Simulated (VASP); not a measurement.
# LiSb3 (Fm-3m) in VASP: notebook, part 2 of 2

VASP 6.6.1.

### Step 3. Single point, PBE

This run uses another cell than the first one, of 25.64 Å³/atom.

INCAR reads:

```
SYSTEM = LiSb3
PREC = Accurate ; ENCUT = 750
EDIFF = 1E-6 ; ISMEAR = -1
SIGMA = 0.01 ; LREAL = .FALSE.
LASPH = .TRUE. ; NELM = 120
ALGO = Normal ; ISIF = 2
LWAVE = .FALSE. ; LCHARG = .FALSE.
GGA = PE ; NBANDS = 17
GGA_COMPAT = .FALSE.
```

KPOINTS reads:

```
Automatic mesh
0
G
  4 4 4
  0 0 0
```

POSCAR reads:

```
LiSb3
1.0
    0.0000000000      3.7150000000      3.7150000000
    3.7150000000      0.0000000000      3.7150000000
    3.7150000000      3.7150000000      0.0000000000
Li Sb
1 3
Direct
    0.0000000000      0.0000000000      0.0000000000
    0.5000000000      0.5000000000      0.5000000000
    0.2500000000      0.2500000000      0.2500000000
    0.7500000000      0.7500000000      0.7500000000
```

Potentials or basis: VASP PAW PBE potentials, release 64 (Li_sv, Sb).

Command:

```
> cat potpaw_PBE.64/Li_sv/POTCAR potpaw_PBE.64/Sb/POTCAR > POTCAR
> mpirun -np 1 vasp_std > vasp.out
```

OUTCAR:

```text
SYSTEM = LiSb3
   PREC = Accurate
   ENCUT = 750
   EDIFF = 1E-6
   ISMEAR = -1
   LREAL = .FALSE.
   LASPH = .TRUE.
   NELM = 120
   ISIF = 2
   GGA = PE

 ion  position               nearest neighbor table
   1  0.000  0.000  0.000-
   2  0.500  0.500  0.500-   3 3.22   3 3.22   3 3.22   3 3.22   4 3.22   4 3.22   4 3.22   4 3.22

   3  0.250  0.250  0.250-   2 3.22   2 3.22   2 3.22   2 3.22   4 3.71   4 3.71   4 3.71   4 3.71
                             4 3.71   4 3.71
   4  0.750  0.750  0.750-   2 3.22   2 3.22   2 3.22   2 3.22   3 3.71   3 3.71   3 3.71   3 3.71
                             3 3.71   3 3.71

  LATTYP: Found a face centered cubic cell.
 ALAT       =     7.4300000000

  Lattice vectors:

 A1 = (   0.0000000000,   3.7150000000,   3.7150000000)
 A2 = (   3.7150000000,   0.0000000000,   3.7150000000)
 A3 = (   3.7150000000,   3.7150000000,   0.0000000000)

Analysis of symmetry for initial positions (statically):
=====================================================================
 Subroutine PRICEL returns:
 Original cell was already a primitive cell.

 Routine SETGRP: Setting up the symmetry group for a
 face centered cubic supercell.

 Subroutine GETGRP returns: Found 48 space group operations
 (whereof 48 operations were pure point group operations)
 out of a pool of 48 trial point group operations.

The static configuration has the point symmetry O_h .

Analysis of symmetry for dynamics (positions and initial velocities):
=====================================================================
 Subroutine PRICEL returns:
 Original cell was already a primitive cell.

 Routine SETGRP: Setting up the symmetry group for a
 face centered cubic supercell.

 Subroutine GETGRP returns: Found 48 space group operations
 (whereof 48 operations were pure point group operations)
 out of a pool of 48 trial point group operations.

The dynamic configuration has the point symmetry O_h .

 Subroutine INISYM returns: Found 48 space group operations
 (whereof 48 operations are pure point group operations),
 and found     1 'primitive' translations

----------------------------------------------------------------------------------------

                                     Primitive cell

  volume of cell :     102.5431

  direct lattice vectors                    reciprocal lattice vectors
     0.000000000  3.715000000  3.715000000    -0.134589502  0.134589502  0.134589502
     3.715000000  0.000000000  3.715000000     0.134589502 -0.134589502  0.134589502
     3.715000000  3.715000000  0.000000000     0.134589502  0.134589502 -0.134589502

  length of vectors
     5.253803384  5.253803384  5.253803384     0.233115856  0.233115856  0.233115856

  position of ions in fractional coordinates (direct lattice)
     0.000000000  0.000000000  0.000000000
     0.500000000  0.500000000  0.500000000
     0.250000000  0.250000000  0.250000000
     0.750000000  0.750000000  0.750000000

  ion indices of the primitive-cell ions
   primitive index   ion index
                 1           1
                 2           2
                 3           3
                 4           4

[... 25 lines left out ...]

 Following reciprocal coordinates:
            Coordinates               Weight
  0.000000  0.000000  0.000000      1.000000
  0.250000  0.000000  0.000000      8.000000
  0.500000  0.000000  0.000000      4.000000
  0.250000  0.250000  0.000000      6.000000
  0.500000  0.250000  0.000000     24.000000
 -0.250000  0.250000  0.000000     12.000000
  0.500000  0.500000  0.000000      3.000000
 -0.250000  0.500000  0.250000      6.000000
   k-points           NKPTS =      8   k-points in BZ     NKDIM =      8   number of bands    NBANDS=     17
   number of dos      NEDOS =    301   number of ions     NIONS =      4
   total plane-waves  NPLWV = 110592
   dimension x,y,z NGX =    48 NGY =   48 NGZ =   48
   dimension x,y,z NGXF=    96 NGYF=   96 NGZF=   96
   ions per type =               1   3
   NGX,Y,Z   is equivalent  to a cutoff of  15.19, 15.19, 15.19 a.u.
   NGXF,Y,Z  is equivalent  to a cutoff of  30.38, 30.38, 30.38 a.u.
 SYSTEM =  LiSb3
   PREC   = accura    normal or accurate (medium, high low for compatibility)
   ISTART =      0    job   : 0-new  1-cont  2-samecut
   ICHARG =      2    charge: 1-file 2-atom 10-const
   ISPIN  =      1    spin polarized calculation?
   LNONCOLLINEAR =      F non collinear calculations
   LSORBIT =      F    spin-orbit coupling
   LASPH  =      T    aspherical Exc in radial PAW
   ENCUT  =  750.0 eV  55.12 Ry    7.42 a.u.  11.73 11.73 11.73*2*pi/ulx,y,z
   NELM   =    120;   NELMIN=  2; NELMDL= -5     # of ELM steps
   EDIFF  = 0.1E-05   stopping-criterion for ELM
   LREAL  =      F    real-space projection
   EDIFFG = 0.1E-04   stopping-criterion for IOM
   NSW    =      0    number of steps for IOM
   IBRION =     -1    ionic relax: 0-MD 1-quasi-New 2-CG
   NFREE  =      0    steps in history (QN), initial steepest desc. (CG)
   ISIF   =      2    stress and relaxation
   ISYM   =      2    0-nonsym 1-usesym 2-fastsym
   POTIM  = 0.5000    time-step for ionic-motion
   TEBEG  =    0.0;   TEEND  =   0.0 temperature during run
   PSTRESS=    0.0 pullay stress
   NELECT =      18.0000    total number of electrons
   NUPDOWN=      -1.0000    fix difference up-down
   EMIN   =  10.00;   EMAX   =-10.00  energy-range for DOS
   EFERMI =   0.00;   METHOD = LEGACY
   ISMEAR =    -1;   SIGMA  =   0.01  broadening in eV -4-tet -1-fermi 0-gaus
   EFERMI_NEDOS =   21; number of points for ismear=-14 and -15
   IALGO  =     38    algorithm
   IMIX   =      4    mixing-type and parameters
     AMIX     =   0.40;   BMIX     =  1.00
     AMIX_MAG =   1.60;   BMIX_MAG =  1.00
  volume/ion in A,a.u.               =      25.64       173.00
  Fermi-wavevector in a.u.,A,eV,Ry     =   0.916636  1.732191 11.431905  0.840221
  Thomas-Fermi vector in A             =   2.041514
   LORBIT       =      0    0 simple, 1 ext, 2 COOP (PROOUT), +10 PAW based schemes
   GGA     = PE    functional components
   LHFCALC =     F    Hartree Fock is set to
   AEXX    =    0.0000 exact exchange contribution
   IVDW    =     0    specifies the selected vdW correction
   LEPSILON=     F    determine dielectric tensor
   LRPA    =     F    only Hartree local field effects (RPA)
 non-spin polarized calculation
  energy-cutoff  :      750.00
  volume of cell :      102.54
 maximum number of plane-waves:      4813
 NGX is ok and might be reduce to    48

 number of electron      17.9999997 magnetization

 Free energy of the ion-electron system (eV)
  ---------------------------------------------------
  ext. energy  EPLUGINS =         0.00000000
  ---------------------------------------------------
  free energy    TOTEN  =       -14.18029766 eV

  energy without entropy =      -14.17893460  energy(sigma->0) =      -14.17961613

 E-fermi :   6.4810     XC(G=0):  -9.5100

 val. band max:        6.4489767800   @ k =   0.5000   0.2500   0.0000
 cond. band min:       6.7000725790   @ k =   0.2500   0.0000   0.0000
 fundamental gap:      0.2510957989
 Fermi energy:         6.4809553225

 k-point     1 :       0.0000    0.0000    0.0000
  band No.  band energies     occupation
      1     -40.3673      2.00000
      2      -5.3762      2.00000
      3      -0.6932      2.00000
      4       0.5673      2.00000
      5       4.3509      2.00000
      6       4.3509      2.00000
[... 137 lines left out ...]
      4      -2.6262      2.00000
      5       1.6230      2.00000
      6       4.0741      2.00000
[... 9 lines left out ...]
     16      12.3634      0.00000
     17      12.5174      0.00000

------------------------ aborting loop because EDIFF is reached ----------------------------------------

  FORCE on cell =-STRESS in cart. coord.  units (eV):
  Direction    XX          YY          ZZ          XY          YZ          ZX
  --------------------------------------------------------------------------------------
  -------------------------------------------------------------------------------------
  Total       -0.0089182     -0.0089182     -0.0089182      0.0000000     -0.0000000      0.0000000
  in kB       -0.1393411     -0.1393411     -0.1393411      0.0000000     -0.0000000      0.0000000
  external PRESSURE =      -0.1393411 kB  Pullay stress =       0.0000000 kB

 VOLUME and BASIS-vectors are now :
 -----------------------------------------------------------------------------
  energy-cutoff  :      750.00
  volume of cell :      102.54
      direct lattice vectors                 reciprocal lattice vectors
     0.000000000  3.715000000  3.715000000    -0.134589502  0.134589502  0.134589502
     3.715000000  0.000000000  3.715000000     0.134589502 -0.134589502  0.134589502
     3.715000000  3.715000000  0.000000000     0.134589502  0.134589502 -0.134589502

 POSITION                                       TOTAL-FORCE (eV/Angst)
 -----------------------------------------------------------------------------------
      0.00000      0.00000      0.00000        -0.000000      0.000000     -0.000000
      3.71500      3.71500      3.71500        -0.000000      0.000000     -0.000000
      1.85750      1.85750      1.85750         0.000000      0.000000      0.000000
      5.57250      5.57250      5.57250        -0.000000     -0.000000     -0.000000
 -----------------------------------------------------------------------------------
    total drift:                               -0.000000     -0.000000     -0.000000

  FREE ENERGIE OF THE ION-ELECTRON SYSTEM (eV)
  ---------------------------------------------------
  free  energy   TOTEN  =       -14.1802976628 eV

  energy  without entropy=      -14.1789346026  energy(sigma->0) =      -14.17961613
```

It took 16 s on 1 thread of Intel Xeon Platinum 8488C (Sapphire Rapids), shared host; peak memory 0.32 GiB.

Results:

- Free energy: -14.1803 eV
- Pressure: 0.0 GPa
- Band gap on the k mesh: zero (bands 9 and 10 overlap by 3.55 eV)

Levels at points of the mesh, in eV from the Fermi level:
```
           k point  band 7  band 8  band 9  band 10  band 11  band 12
(0.00, 0.00, 0.00)   -2.13   -2.01   -2.01    -2.01     0.86     0.86
(0.50, 0.00, 0.00)   -2.19   -1.66   -1.66     0.86     2.58     2.58
(0.50, 0.50, 0.00)   -2.49    1.11    1.54     1.54     2.54     2.85
```

Caveat: the k points lie up to 0.37 Å⁻¹ apart, too coarse for converged energies and pressures of a metal; spin-orbit coupling is left out, which moves the levels of the heavy elements.

### Step 4. Relaxation of cell and atoms, PBE

This run uses another cell than the first one, of 25.64 Å³/atom.

INCAR reads:

```
SYSTEM = LiSb3
PREC = Accurate
ENCUT = 750
EDIFF = 1E-7
ISMEAR = -1
SIGMA = 0.01
LREAL = .FALSE.
LASPH = .TRUE.
NELM = 120
ALGO = Normal
ISIF = 3
LWAVE = .FALSE.
LCHARG = .FALSE.
GGA = PE
IBRION = 2
NSW = 80
EDIFFG = -0.01
GGA_COMPAT = .FALSE.
NELMIN = 4
```

KPOINTS is that of step 3.

POSCAR is that of step 3.

Command:

```
> cat potpaw_PBE.64/Li_sv/POTCAR potpaw_PBE.64/Sb/POTCAR > POTCAR
> mpirun -np 1 vasp_std > vasp.out
```

Run time: 15 s. Hardware: 1 thread of Intel Xeon Platinum 8488C (Sapphire Rapids), shared host; peak memory 0.31 GiB.

The run converged. Its results:

```yaml
Free_energy: -14.1803 eV
Pressure_after_relaxing: 0.0 GPa
Band_gap_on_the_k_mesh: zero (bands 9 and 10 overlap by 3.55 eV)
```

Final structure:
```
Li Sb
1.0
     0.00000    3.71500    3.71500
     3.71500    0.00000    3.71500
     3.71500    3.71500    0.00000
Li Sb
1 3
Direct
  0.00000 0.00000 0.00000
  0.50000 0.50000 0.50000
  0.25000 0.25000 0.25000
  0.75000 0.75000 0.75000
```

Levels at points of the mesh, in eV from the Fermi level:
```tsv
k point	band 6	band 7	band 8	band 9	band 10	band 11	band 12	band 13
(0.00, 0.00, 0.00)	-2.13	-2.13	-2.01	-2.01	-2.01	0.86	0.86	0.86
(0.50, 0.00, 0.00)	-3.18	-2.19	-1.66	-1.66	0.86	2.58	2.58	2.88
(0.50, 0.50, 0.00)	-4.55	-2.49	1.11	1.54	1.54	2.54	2.85	2.85
```

Caveat: the k points lie up to 0.37 Å⁻¹ apart in the final cell, too coarse for converged energies and pressures of a metal; the relaxation stopped at its first step, so nothing moved; spin-orbit coupling is left out, which moves the levels of the heavy elements.

### Step 5. The runs side by side

| task | cell | gap on the mesh (eV) | pressure (GPa) |
| --- | --- | --- | --- |
| single point | a = 5.236 Å, angles 60.0°, 4 atoms | none | 0.5 |
| single point | a = 5.254 Å, angles 60.0°, 4 atoms | none | 0.0 |
| relaxation of cell and atoms | relaxed from a = 5.254 Å, angles 60.0°, 4 atoms | none | 0.0 |

Alike in all rows: level PBE; potentials or basis VASP PAW PBE potentials, release 64 (Li_sv, Sb); no spin polarisation; k mesh 4 × 4 × 4; cutoff (eV) 750; smearing fermi-dirac 0.01 eV.

Caveats: all runs use coarse meshes; spin-orbit coupling is left out, which moves the levels of the heavy elements; the relaxation stopped at its first step, so nothing moved (at least some runs).

Absolute energies hang on the potentials; compare differences alone.

The gap in the log of VASP goes by the Fermi energy; the results here count the filled bands.